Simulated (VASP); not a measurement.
SbMo: single point with r2SCAN

The system is SbMo.

```xyz
2
Lattice="3.3045 0.0000 0.0000 0.0000 3.3045 0.0000 0.0000 0.0000 3.3045" Properties=species:S:1:pos:R:3 pbc="T T T"
Sb    1.6522    1.6522    1.6522
Mo    0.0000    0.0000    0.0000
```

| Item | Value |
| --- | --- |
| Program | VASP 6.6.1 |
| Task | single point |
| Functional | r2SCAN |
| Potentials or basis | VASP PAW PBE potentials, release 64 (Sb, Mo_sv) |
| Cutoff | 550 eV |
| k mesh | 6 × 6 × 6 |
| Occupations | gaussian, width 0.1 eV |
| Spin | no spin polarisation |
| Dipole correction | no |
| Further INCAR settings | ALGO = Normal; EDIFF = 1e-06; NBANDS = 16 |

```yaml
Pressure: 0.0 GPa
Band_gap_on_the_k_mesh: zero (an odd number of electrons rules out a gap without spin polarisation)
```

Levels at points of the mesh, in eV from the Fermi level:
```tsv
k point	band 5	band 6	band 7	band 8	band 9	band 10	band 11	band 12	band 13	band 14
(0.00, 0.00, 0.00)	-13.43	-2.82	-2.82	0.89	0.89	0.89	1.20	1.20	1.20	7.48
(0.50, 0.00, 0.00)	-10.75	-7.59	-2.22	-2.12	-2.12	0.96	2.36	6.37	7.53	7.53
(0.50, 0.50, 0.00)	-9.97	-4.60	-4.60	-2.62	-0.42	-0.42	2.29	2.63	4.19	4.71
(0.50, 0.50, 0.50)	-6.58	-5.95	-5.95	-5.95	2.40	2.40	3.03	3.03	3.03	6.01
```

Wall time 50 s on 1 thread of Intel(R) Xeon(R) Processor (Emerald Rapids), on a shared host, peak memory 0.17 GiB.

Caveat: the PAW data sets were made with another functional, which shifts forces and pressure a little; spin-orbit coupling is left out, which moves the levels of the heavy elements; an odd number of electrons without spin polarisation forces a metal; a magnetic or distorted state may lie lower.
